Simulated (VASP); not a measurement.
# Pd9C8 (an interface model) in VASP: single point with LDA

Aim: the single point of Pd9C8 (an interface model) with LDA.

All numbers are computed with VASP 6.6.1; they aren't measurements. Logs are shortened: lines on timing, memory, paths and dates and some standing lists are left out, and cuts for length are marked.

### Step 1. The cell of the first run

The cell holds layers of an interface, 17 atoms: a = 4.889 Å, b = 4.889 Å, c = 21.132 Å, α = 90.00°, β = 90.00°, γ = 120.00°.

### Step 2. Single point, LDA

INCAR reads:

```
SYSTEM = Pd9C8
PREC = Accurate
ENCUT = 520
EDIFF = 1E-6
ISMEAR = 1
SIGMA = 0.1
LREAL = Auto
LASPH = .True.
NELM = 100
ALGO = Fast
ISIF = 2
LWAVE = .False.
LCHARG = .True.
LDIPOL = .True.
IDIPOL = 3
DIPOL = 0.5 0.5 0.533
GGA = CA
LELF = .True.
LVHAR = .True.
LVACPOTAV = .True.
NBANDS = 75
```

KPOINTS reads:

```
regular mesh
0
Gamma
  9 9 1
  0 0 0
```

POSCAR reads:

```
Pd9C8
1.0
    4.8889137446      0.0000000000      0.0000000000
   -2.4444568723      4.2339234998      0.0000000000
    0.0000000000      0.0000000000     21.1324354533
Pd C
9 8
Direct
    0.3333330000      0.6666666667      0.3312443573
    0.0000003333      0.0000003333      0.3312443573
    0.6666666667      0.3333330000      0.3312443573
    0.3270951736      0.3270951736      0.4315213434
    0.0062381597      0.6666666667      0.4315213434
    0.6666666667      0.0062381597      0.4315213434
    0.3333333333      0.0000000000      0.5360101960
    0.0000000000      0.3333333333      0.5360101960
    0.6666666667      0.6666666667      0.5285418496
    0.8327666095     -0.0009732433      0.6475401233
    0.8329268138      0.5005667238      0.6475401233
    0.3333333333      0.0000000000      0.6452461209
    0.3343065767      0.5004065195      0.6475401233
   -0.0009732433      0.8327666095      0.6475401233
    0.0000000000      0.3333333333      0.6452461209
    0.5005667238      0.8329268138      0.6475401233
    0.5004065195      0.3343065767      0.6475401233
```

Potentials or basis: VASP PAW LDA potentials, release 64 (Pd, C).

Run with:

```
$ cat potpaw_LDA.64/Pd/POTCAR potpaw_LDA.64/C/POTCAR > POTCAR
$ mpirun -np 1 vasp_std > vasp.out
```

OUTCAR:

```text
SYSTEM = Pd9C8
   PREC = Accurate
   ENCUT = 520
   EDIFF = 1E-6
   ISMEAR = 1
   LREAL = Auto
   LASPH = .True.
   NELM = 100
   ISIF = 2
   GGA = CA

 ion  position               nearest neighbor table
   1  0.333  0.667  0.331-   5 2.65   6 2.68   4 2.68   2 2.82   3 2.82   3 2.82   2 2.82   2 2.82
                             3 2.82
   2  0.000  0.000  0.331-   4 2.65   6 2.68   5 2.68   3 2.82   1 2.82   3 2.82   1 2.82   1 2.82
                             3 2.82
   3  0.667  0.333  0.331-   6 2.65   5 2.68   4 2.68   2 2.82   1 2.82   1 2.82   2 2.82   2 2.82
                             1 2.82
   4  0.327  0.327  0.432-   9 2.64   2 2.65   3 2.68   1 2.68   8 2.74   7 2.74   6 2.80   5 2.80
                             6 2.80   5 2.80   5 2.88   6 2.88
   5  0.006  0.667  0.432-   9 2.64   1 2.65   2 2.68   3 2.68   7 2.74   8 2.74   4 2.80   6 2.80
                             4 2.80   6 2.80   6 2.88   4 2.88
   6  0.667  0.006  0.432-   9 2.64   3 2.65   2 2.68   1 2.68   8 2.74   7 2.74   4 2.80   5 2.80
                             4 2.80   5 2.80   5 2.88   4 2.88
   7  0.333  0.000  0.536-  12 2.31   4 2.74   5 2.74   6 2.74  14 2.75  16 2.75  17 2.75   8 2.82
                             8 2.82   8 2.82   9 2.83   9 2.83   9 2.83
   8  0.000  0.333  0.536-  15 2.31   4 2.74   6 2.74   5 2.74  10 2.75  13 2.75  11 2.75   7 2.82
                             7 2.82   7 2.82   9 2.83   9 2.83   9 2.83
   9  0.667  0.667  0.529-   5 2.64   6 2.64   4 2.64   7 2.83   8 2.83   8 2.83   8 2.83   7 2.83
                             7 2.83
  10  0.833  0.999  0.648-  16 1.41  14 1.41  15 1.42   8 2.75
  11  0.833  0.501  0.648-  14 1.41  17 1.41  15 1.42   8 2.75
  12  0.333  0.000  0.645-  14 1.42  16 1.42  17 1.42   7 2.31
  13  0.334  0.500  0.648-  17 1.41  16 1.41  15 1.42   8 2.75
  14  0.999  0.833  0.648-  11 1.41  10 1.41  12 1.42   7 2.75
  15  0.000  0.333  0.645-  10 1.42  13 1.42  11 1.42   8 2.31
  16  0.501  0.833  0.648-  10 1.41  13 1.41  12 1.42   7 2.75
  17  0.500  0.334  0.648-  13 1.41  11 1.41  12 1.42   7 2.75

  LATTYP: Found a hexagonal cell.
 ALAT       =     4.8889137446
 C/A-ratio  =     4.3225216392

  Lattice vectors:

 A1 = (   4.8889137446,   0.0000000000,   0.0000000000)
 A2 = (  -2.4444568723,   4.2339234998,   0.0000000000)
 A3 = (   0.0000000000,   0.0000000000,  21.1324354533)

Analysis of symmetry for initial positions (statically):
=====================================================================
 Subroutine PRICEL returns:
 Original cell was already a primitive cell.

 Routine SETGRP: Setting up the symmetry group for a
 hexagonal supercell.

 Subroutine GETGRP returns: Found  6 space group operations
 (whereof  2 operations were pure point group operations)
 out of a pool of 24 trial point group operations.

The static configuration has the point symmetry C_1h.
 The point group associated with its full space group is C_3v.

Analysis of symmetry for dynamics (positions and initial velocities):
=====================================================================
 Subroutine PRICEL returns:
 Original cell was already a primitive cell.

 Routine SETGRP: Setting up the symmetry group for a
 hexagonal supercell.

 Subroutine GETGRP returns: Found  6 space group operations
 (whereof  2 operations were pure point group operations)
 out of a pool of 24 trial point group operations.

The dynamic configuration has the point symmetry C_1h.
 The point group associated with its full space group is C_3v.

 Subroutine INISYM returns: Found  6 space group operations
 (whereof  2 operations are pure point group operations),
 and found     1 'primitive' translations

----------------------------------------------------------------------------------------

                                     Primitive cell

  volume of cell :     437.4263

  direct lattice vectors                    reciprocal lattice vectors
     4.888913745  0.000000000  0.000000000     0.204544415  0.118093773  0.000000000
    -2.444456872  4.233923500  0.000000000     0.000000000  0.236187546  0.000000000
     0.000000000  0.000000000 21.132435453     0.000000000  0.000000000  0.047320622

  length of vectors
     4.888913745  4.888913745 21.132435453     0.236187546  0.236187546  0.047320622

  position of ions in fractional coordinates (direct lattice)
     0.333333000  0.666666667  0.331244357
     0.000000333  0.000000333  0.331244357
     0.666666667  0.333333000  0.331244357
     0.327095174  0.327095174  0.431521343
     0.006238160  0.666666667  0.431521343
[... 49 lines left out ...]
     0.026243061  0.026243061  0.047320622

  Shift w.r.t. Gamma in fractional coordinates (k-lattice)
     0.000000000  0.000000000  0.000000000

 Subroutine IBZKPT returns following result:
 ===========================================

 Found     12 irreducible k-points:

 Following reciprocal coordinates:
            Coordinates               Weight
  0.000000  0.000000  0.000000      1.000000
  0.111111  0.000000  0.000000      6.000000
  0.222222  0.000000  0.000000      6.000000
  0.333333  0.000000  0.000000      6.000000
  0.444444  0.000000  0.000000      6.000000
  0.111111  0.111111  0.000000      6.000000
  0.222222  0.111111  0.000000     12.000000
  0.333333  0.111111  0.000000     12.000000
  0.444444  0.111111  0.000000      6.000000
  0.222222  0.222222  0.000000      6.000000
  0.333333  0.222222  0.000000     12.000000
  0.333333  0.333333  0.000000      2.000000
   k-points           NKPTS =     12   k-points in BZ     NKDIM =     12   number of bands    NBANDS=     75
   number of dos      NEDOS =    301   number of ions     NIONS =     17
   total plane-waves  NPLWV = 207360
   dimension x,y,z NGX =    36 NGY =   36 NGZ =  160
   dimension x,y,z NGXF=    72 NGYF=   72 NGZF=  320
   ions per type =               9   8
   NGX,Y,Z   is equivalent  to a cutoff of  12.24, 12.24, 12.59 a.u.
   NGXF,Y,Z  is equivalent  to a cutoff of  24.48, 24.48, 25.17 a.u.
 SYSTEM =  Pd9C8
   PREC   = accura    normal or accurate (medium, high low for compatibility)
   ISTART =      0    job   : 0-new  1-cont  2-samecut
   ICHARG =      2    charge: 1-file 2-atom 10-const
   ISPIN  =      1    spin polarized calculation?
   LNONCOLLINEAR =      F non collinear calculations
   LSORBIT =      F    spin-orbit coupling
   LASPH  =      T    aspherical Exc in radial PAW
   ENCUT  =  520.0 eV  38.22 Ry    6.18 a.u.   9.09  9.09 39.29*2*pi/ulx,y,z
   NELM   =    100;   NELMIN=  2; NELMDL= -5     # of ELM steps
   EDIFF  = 0.1E-05   stopping-criterion for ELM
   LREAL  =      T    real-space projection
   EDIFFG = 0.1E-04   stopping-criterion for IOM
   NSW    =      0    number of steps for IOM
   IBRION =     -1    ionic relax: 0-MD 1-quasi-New 2-CG
   NFREE  =      0    steps in history (QN), initial steepest desc. (CG)
   ISIF   =      2    stress and relaxation
   ISYM   =      2    0-nonsym 1-usesym 2-fastsym
   POTIM  = 0.5000    time-step for ionic-motion
   TEBEG  =    0.0;   TEEND  =   0.0 temperature during run
   PSTRESS=    0.0 pullay stress
   NELECT =     122.0000    total number of electrons
   NUPDOWN=      -1.0000    fix difference up-down
   EMIN   =  10.00;   EMAX   =-10.00  energy-range for DOS
   EFERMI =   0.00;   METHOD = LEGACY
   ISMEAR =     1;   SIGMA  =   0.10  broadening in eV -4-tet -1-fermi 0-gaus
   EFERMI_NEDOS =   21; number of points for ismear=-14 and -15
   IALGO  =     68    algorithm
   IMIX   =      4    mixing-type and parameters
     AMIX     =   0.40;   BMIX     =  1.00
     AMIX_MAG =   1.60;   BMIX_MAG =  1.00
  volume/ion in A,a.u.               =      25.73       173.64
  Fermi-wavevector in a.u.,A,eV,Ry     =   1.069612  2.021275 15.566029  1.144071
  Thomas-Fermi vector in A             =   2.205297
   LORBIT       =      0    0 simple, 1 ext, 2 COOP (PROOUT), +10 PAW based schemes
   GGA     = CA    functional components
   LHFCALC =     F    Hartree Fock is set to
   AEXX    =    0.0000 exact exchange contribution
   IVDW    =     0    specifies the selected vdW correction
   LEPSILON=     F    determine dielectric tensor
   LRPA    =     F    only Hartree local field effects (RPA)
 non-spin polarized calculation
 RMM-DIIS sequential band-by-band and
 Methfessel and Paxton  Order N= 1 SIGMA  =   0.10
  energy-cutoff  :      520.00
  volume of cell :      437.43
 maximum number of plane-waves:     11817
   NGX = 19   NGY = 19   NGZ = 79

 dipolmoment           0.000000      0.000000      0.069154 electrons x Angstroem

 number of electron     121.9999996 magnetization

 dipolmoment           0.000000      0.000000     -0.164468 electrons x Angstroem

 Free energy of the ion-electron system (eV)
  ---------------------------------------------------
  ext. energy  EPLUGINS =         0.00000000
  ---------------------------------------------------
  free energy    TOTEN  =      -134.21878539 eV

  energy without entropy =     -134.20217780  energy(sigma->0) =     -134.21324953

 E-fermi :   1.1824     XC(G=0):  -6.3731

 val. band max:        1.1769054555   @ k =   0.3333   0.3333   0.0000
 cond. band min:       1.1877045383   @ k =   0.4444   0.1111   0.0000
 fundamental gap:      0.0107990827
 Fermi energy:         1.1824478758

 k-point     1 :       0.0000    0.0000    0.0000
  band No.  band energies     occupation
      1     -18.9609      2.00000
      2     -13.6016      2.00000
      3     -13.5387      2.00000
      4     -13.5387      2.00000
      5     -12.8056      2.00000
      6     -12.7076      2.00000
[... 901 lines left out ...]
     72       7.0080      0.00000
     73       7.0145      0.00000
 [bands above 73 left out]

------------------------ aborting loop because EDIFF is reached ----------------------------------------

  FORCE on cell =-STRESS in cart. coord.  units (eV):
  Direction    XX          YY          ZZ          XY          YZ          ZX
  --------------------------------------------------------------------------------------
  -------------------------------------------------------------------------------------
  Total       -8.4208770     -8.4208770      0.1350952     -0.0000000      0.0000000      0.0000000
  in kB      -30.8434515    -30.8434515      0.4948179     -0.0000000      0.0000000      0.0000000
  external PRESSURE =     -20.3973617 kB  Pullay stress =       0.0000000 kB

 VOLUME and BASIS-vectors are now :
 -----------------------------------------------------------------------------
  energy-cutoff  :      520.00
  volume of cell :      437.43
      direct lattice vectors                 reciprocal lattice vectors
     4.888913745  0.000000000  0.000000000     0.204544415  0.118093773  0.000000000
    -2.444456872  4.233923500  0.000000000     0.000000000  0.236187546  0.000000000
     0.000000000  0.000000000 21.132435453     0.000000000  0.000000000  0.047320622

 POSITION                                       TOTAL-FORCE (eV/Angst)
 -----------------------------------------------------------------------------------
     -0.00000      2.82262      7.00000        -0.002990      0.000000     -0.009790
      0.00000      0.00000      7.00000         0.001495      0.002589     -0.009790
      2.44446      1.41131      7.00000         0.001495     -0.002589     -0.009790
      0.79957      1.38490      9.11910         0.000166      0.000287     -0.010919
     -1.59914      2.82262      9.11910        -0.000332      0.000000     -0.010919
      3.24403      0.02641      9.11910         0.000166     -0.000287     -0.010919
[... 9 lines left out ...]
      0.41117      3.52655     13.68410         0.003357     -0.001216      0.000264
      1.62925      1.41543     13.68410        -0.000626      0.003515      0.000264
 -----------------------------------------------------------------------------------
    total drift:                                0.000000      0.000000      0.026929

  FREE ENERGIE OF THE ION-ELECTRON SYSTEM (eV)
  ---------------------------------------------------
  free  energy   TOTEN  =      -134.2187853932 eV

  energy  without entropy=     -134.2021777964  energy(sigma->0) =     -134.21324953

 vacuum level on the upper side and lower side of the slab         5.300         6.737
```

Wall time 8.4 min (1 thread of Intel Xeon 6975P-C (Granite Rapids), shared host); peak memory 0.49 GiB.

What came out:

```
Free energy            : -134.2188 eV
Largest force          : 0.021 eV/Å
Band gap on the k mesh : zero (bands 61 and 62 overlap by 0.11 eV)
```

Forces on the atoms (eV/Å):
```
Pd  -0.003  0.000 -0.010
Pd   0.001  0.003 -0.010
Pd   0.001 -0.003 -0.010
Pd   0.000  0.000 -0.011
Pd   0.000  0.000 -0.011
Pd   0.000  0.000 -0.011
Pd   0.000  0.000  0.003
Pd   0.000  0.000  0.003
Pd   0.000  0.000  0.014
C   -0.001 -0.004  0.000
C   -0.003  0.002  0.000
C    0.000  0.000  0.021
C    0.003  0.001  0.000
C   -0.003 -0.002  0.000
C    0.000  0.000  0.021
C    0.003 -0.001  0.000
C   -0.001  0.004  0.000
```
